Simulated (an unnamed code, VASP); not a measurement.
**One calculation of In2GaN, two programs**

Contents of INCAR:

```
PREC = Accurate
ENCUT = 600
EDIFF = 1E-7
ISMEAR = 0
SIGMA = 0.1
LREAL = F
LASPH = T
NELM = 150
ALGO = Normal
ISIF = 3
LWAVE = F
LCHARG = F
ISPIN = 2
MAGMOM = 0 0 0 1
LORBIT = 11
GGA = PE
IBRION = 2
NSW = 90
EDIFFG = -0.04
```

KPOINTS

```
Automatic mesh
0
Gamma
  6 6 6
```

POSCAR

```
In2GaN
1.0
    2.0899235200      1.2066179100      5.9052585100
   -2.0899235200      1.2066179100      5.9052585100
    0.0000000000     -2.4132358200      5.9052585100
In Ga N
2 1 1
Direct
    0.1312476400      0.1312476400      0.1312476400
    0.8687523600      0.8687523600      0.8687523600
    0.5000000000      0.5000000000      0.5000000000
    0.0000000000      0.0000000000      0.0000000000
```

Input for the unnamed code:

```yaml
crystal:
  lattice:
    - [2.08992352, 1.20661791, 5.90525851]
    - [-2.08992352, 1.20661791, 5.90525851]
    - [0.0, -2.41323582, 5.90525851]
  atoms:
    - { symbol: In, position: [0.13124764, 0.13124764, 0.13124764] }
    - { symbol: In, position: [0.86875236, 0.86875236, 0.86875236] }
    - { symbol: Ga, position: [0.5, 0.5, 0.5] }
    - { symbol: "N", position: [0.0, 0.0, 0.0], spin: 1.0 }
basis:
  ecutwfc: 420
kpoints:
  mp_grid: { grid: [6, 6, 6] }
hamiltonian:
  xc: pbe
scf:
  occupations: { method: gaussian, width: 0.1 }
  lower_state_search: "off"
output:
  forces: true
  stress: true
  eigenvalues: true
  populations: true
magnetization:
  spin_polarized: true
relax:
  adjacent_minimum: "off"
  f_tol: 0.04
  max_steps: 70
  cell: { stress_tol: 0.4 }
```

Alike in both runs: task relaxation of cell and atoms; functional PBE; k mesh 6 × 6 × 6; occupations gaussian, width 0.1 eV; collinear spin.

```csv
,VASP,unnamed code
version,VASP 6.6.1,unnamed code
potentials or method,"VASP PAW PBE potentials, release 64 (In_d, Ga_d, N)","scalar-relativistic, plane waves, PAW"
plane-wave cutoff (eV),600,420
valence electrons in the cell,44,44
```

|  | VASP | unnamed code | unnamed code less VASP |
| --- | --- | --- | --- |
| gap on the k mesh at the Fermi level, each at its own relaxed structure (eV) | none | none | - |
| net moment per atom (μB) | 0.00 | 0.00 | 0.000 |
| relaxed volume (Å³/atom) | 30.48 | 30.74 | +0.266 |
| relaxed length of the cell vector where the two differ most in proportion (Å) | 6.376 | 6.409 | +0.0327 |

A gap of «none» marks a metal or a gap that the smearing closes. The unnamed code's warnings: seeded moment not kept.

Noted on VASP's run: the volume moved by over 15 %.

Cost of the runs:

|  | unnamed code | VASP |
| --- | --- | --- |
| wall time | 163 s | not given |
| run on | 1 thread | 1 core |
| processor | Arm Neoverse V2 | virtual AMD Turin |
| launch command | `dft run input.yaml --threads 1 --pin off --max-ram 2560MiB --backend cpu --events-out ev --progress --plain --runs-dir out` | `mpirun -np 1 vasp_std > vasp.out` |

Each time is that of a single run on a shared host, so it is rough. The unnamed code's time covers its whole relaxation, of 11 steps. The unnamed code was a development build.
